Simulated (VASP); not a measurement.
# TiNi (P4/mmm) in VASP: single point with PBEsol

Aim: the single point of TiNi with PBEsol.

Program: VASP 6.6.1. These are calculated values, not measurements. Logs are shortened: lines on timing, memory, paths and dates and some standing lists are left out, and cuts for length are marked.

**1. The cell of the first run**

Symmetry: P4/mmm, No. 123, tetragonal system. Conventional cell: a = 2.599 Å, b = 2.599 Å, c = 3.492 Å, α = 90.00°, β = 90.00°, γ = 90.00°. Ti (site symmetry 4/mmm) has 8 Ni at 2.53 Å and 4 Ti at 2.60 Å within 3.3 Å. Ni (site symmetry 4/mmm) has 8 Ti at 2.53 Å and 4 Ni at 2.60 Å within 3.3 Å.

**2. Single point, PBEsol (strain -0.050 along x and y, -0.025 along z)**

INCAR reads:

```
ALGO = Normal
EDIFF = 1E-6
ENCUT = 690
GGA = PS
GGA_COMPAT = False
ISIF = 2
ISMEAR = 0
LASPH = True
LCHARG = False
LREAL = False
LWAVE = False
NBANDS = 22
NELM = 120
PREC = Accurate
SIGMA = 0.15
```

KPOINTS reads:

```
k-points
0
Gamma
  18 18 14
```

POSCAR reads:

```
TiNi
1.0
    2.5990128500      0.0000000000      0.0000000000
    0.0000000000      2.5990128500      0.0000000000
    0.0000000000      0.0000000000      3.4918747500
Ti Ni
1 1
Direct
    0.5000000000      0.5000000000      0.5000000000
    0.0000000000      0.0000000000      0.0000000000
```

Potentials or basis: VASP PAW PBE potentials, release 64 (Ti_sv, Ni_sv_GW).

The run is started by

```bash
cat potpaw_PBE.64/Ti_sv/POTCAR potpaw_PBE.64/Ni_sv_GW/POTCAR > POTCAR
mpirun -np 1 vasp_std > vasp.out
```

OUTCAR:

```text
EDIFF = 1E-6
   ENCUT = 690
   GGA = PS
   ISIF = 2
   ISMEAR = 0
   LASPH = True
   LREAL = False
   NELM = 120
   PREC = Accurate

 ion  position               nearest neighbor table
   1  0.500  0.500  0.500-   2 2.53   2 2.53   2 2.53   2 2.53   2 2.53   2 2.53   2 2.53   2 2.53

   2  0.000  0.000  0.000-   1 2.53   1 2.53   1 2.53   1 2.53   1 2.53   1 2.53   1 2.53   1 2.53

  LATTYP: Found a simple tetragonal cell.
 ALAT       =     2.5990128500
 C/A-ratio  =     1.3435388555

  Lattice vectors:

 A1 = (   2.5990128500,   0.0000000000,   0.0000000000)
 A2 = (   0.0000000000,   2.5990128500,   0.0000000000)
 A3 = (   0.0000000000,   0.0000000000,   3.4918747500)

Analysis of symmetry for initial positions (statically):
=====================================================================
 Subroutine PRICEL returns:
 Original cell was already a primitive cell.

 Routine SETGRP: Setting up the symmetry group for a
 simple tetragonal supercell.

 Subroutine GETGRP returns: Found 16 space group operations
 (whereof 16 operations were pure point group operations)
 out of a pool of 16 trial point group operations.

The static configuration has the point symmetry D_4h.

Analysis of symmetry for dynamics (positions and initial velocities):
=====================================================================
 Subroutine PRICEL returns:
 Original cell was already a primitive cell.

 Routine SETGRP: Setting up the symmetry group for a
 simple tetragonal supercell.

 Subroutine GETGRP returns: Found 16 space group operations
 (whereof 16 operations were pure point group operations)
 out of a pool of 16 trial point group operations.

The dynamic configuration has the point symmetry D_4h.

 Subroutine INISYM returns: Found 16 space group operations
 (whereof 16 operations are pure point group operations),
 and found     1 'primitive' translations

----------------------------------------------------------------------------------------

                                     Primitive cell

  volume of cell :      23.5872

  direct lattice vectors                    reciprocal lattice vectors
     2.599012850  0.000000000  0.000000000     0.384761468  0.000000000  0.000000000
     0.000000000  2.599012850  0.000000000     0.000000000  0.384761468  0.000000000
     0.000000000  0.000000000  3.491874750     0.000000000  0.000000000  0.286379115

  length of vectors
[... 80 lines left out ...]
   ENCUT  =  690.0 eV  50.71 Ry    7.12 a.u.   5.57  5.57  7.48*2*pi/ulx,y,z
   NELM   =    120;   NELMIN=  2; NELMDL= -5     # of ELM steps
   EDIFF  = 0.1E-05   stopping-criterion for ELM
   LREAL  =      F    real-space projection
   EDIFFG = 0.1E-04   stopping-criterion for IOM
   NSW    =      0    number of steps for IOM
   IBRION =     -1    ionic relax: 0-MD 1-quasi-New 2-CG
   NFREE  =      0    steps in history (QN), initial steepest desc. (CG)
   ISIF   =      2    stress and relaxation
   ISYM   =      2    0-nonsym 1-usesym 2-fastsym
   POTIM  = 0.5000    time-step for ionic-motion
   TEBEG  =    0.0;   TEEND  =   0.0 temperature during run
   PSTRESS=    0.0 pullay stress
   NELECT =      30.0000    total number of electrons
   NUPDOWN=      -1.0000    fix difference up-down
   EMIN   =  10.00;   EMAX   =-10.00  energy-range for DOS
   EFERMI =   0.00;   METHOD = LEGACY
   ISMEAR =     0;   SIGMA  =   0.15  broadening in eV -4-tet -1-fermi 0-gaus
   EFERMI_NEDOS =   21; number of points for ismear=-14 and -15
   IALGO  =     38    algorithm
   IMIX   =      4    mixing-type and parameters
     AMIX     =   0.40;   BMIX     =  1.00
     AMIX_MAG =   1.60;   BMIX_MAG =  1.00
  volume/ion in A,a.u.               =      11.79        79.59
  Fermi-wavevector in a.u.,A,eV,Ry     =   1.773740  3.351883 42.806042  3.146155
  Thomas-Fermi vector in A             =   2.839873
   LORBIT       =      0    0 simple, 1 ext, 2 COOP (PROOUT), +10 PAW based schemes
   GGA     = PS    functional components
   LHFCALC =     F    Hartree Fock is set to
   AEXX    =    0.0000 exact exchange contribution
   IVDW    =     0    specifies the selected vdW correction
   LEPSILON=     F    determine dielectric tensor
   LRPA    =     F    only Hartree local field effects (RPA)
 non-spin polarized calculation
 Gauss-broadening in eV      SIGMA  =   0.15
  energy-cutoff  :      690.00
  volume of cell :       23.59
 maximum number of plane-waves:       991
 NGX is ok and might be reduce to    24

 number of electron      29.9999980 magnetization

 Free energy of the ion-electron system (eV)
  ---------------------------------------------------
  ext. energy  EPLUGINS =         0.00000000
  ---------------------------------------------------
  free energy    TOTEN  =       -16.01065664 eV

  energy without entropy =      -15.98713416  energy(sigma->0) =      -15.99889540

 E-fermi :  10.1152     XC(G=0): -13.6289

 val. band max:       10.1092442884   @ k =   0.4444   0.0000   0.2857
 cond. band min:      10.1161578660   @ k =   0.1667   0.1111   0.2143
 fundamental gap:      0.0069135776
 Fermi energy:        10.1152420937

 k-point     1 :       0.0000    0.0000    0.0000
  band No.  band energies     occupation
      1     -93.2050      2.00000
      2     -53.7922      2.00000
      3     -53.6770      2.00000
      4     -53.6770      2.00000
      5     -46.2393      2.00000
      6     -22.5907      2.00000
[... 589 lines left out ...]
     21      20.5549      0.00000
     22      22.7517      0.00000

 [... further k-points ...]

------------------------ aborting loop because EDIFF is reached ----------------------------------------

  FORCE on cell =-STRESS in cart. coord.  units (eV):
  Direction    XX          YY          ZZ          XY          YZ          ZX
  --------------------------------------------------------------------------------------
  -------------------------------------------------------------------------------------
  Total        2.4313677      2.4313677      2.3566234      0.0000000      0.0000000      0.0000000
  in kB      165.1527123    165.1527123    160.0756454      0.0000000      0.0000000      0.0000000
  external PRESSURE =     163.4603566 kB  Pullay stress =       0.0000000 kB

 VOLUME and BASIS-vectors are now :
 -----------------------------------------------------------------------------
  energy-cutoff  :      690.00
  volume of cell :       23.59
      direct lattice vectors                 reciprocal lattice vectors
     2.599012850  0.000000000  0.000000000     0.384761468  0.000000000  0.000000000
     0.000000000  2.599012850  0.000000000     0.000000000  0.384761468  0.000000000
     0.000000000  0.000000000  3.491874750     0.000000000  0.000000000  0.286379115

 POSITION                                       TOTAL-FORCE (eV/Angst)
 -----------------------------------------------------------------------------------
      1.29951      1.29951      1.74594         0.000000      0.000000      0.000000
      0.00000      0.00000      0.00000         0.000000      0.000000      0.000000
 -----------------------------------------------------------------------------------
    total drift:                                0.000000      0.000000     -0.000000

  FREE ENERGIE OF THE ION-ELECTRON SYSTEM (eV)
  ---------------------------------------------------
  free  energy   TOTEN  =       -16.0106566378 eV

  energy  without entropy=      -15.9871341646  energy(sigma->0) =      -15.99889540
```

It took 6.8 min on 1 thread of Intel Xeon Platinum 8175M at 2.50GHz (Skylake/Cascade Lake), shared host; peak memory 0.52 GiB.

What came out:

```
Free energy            : -16.0107 eV
Pressure               : 16.3 GPa
Band gap on the k mesh : zero (bands 15 and 16 overlap by 3.72 eV)
```

Caveat: the cell differs from its parent crystal (strain -0.050 along x and y, -0.025 along z); the cell stands under pressure; the PAW data sets were made with another functional, which shifts forces and pressure a little.
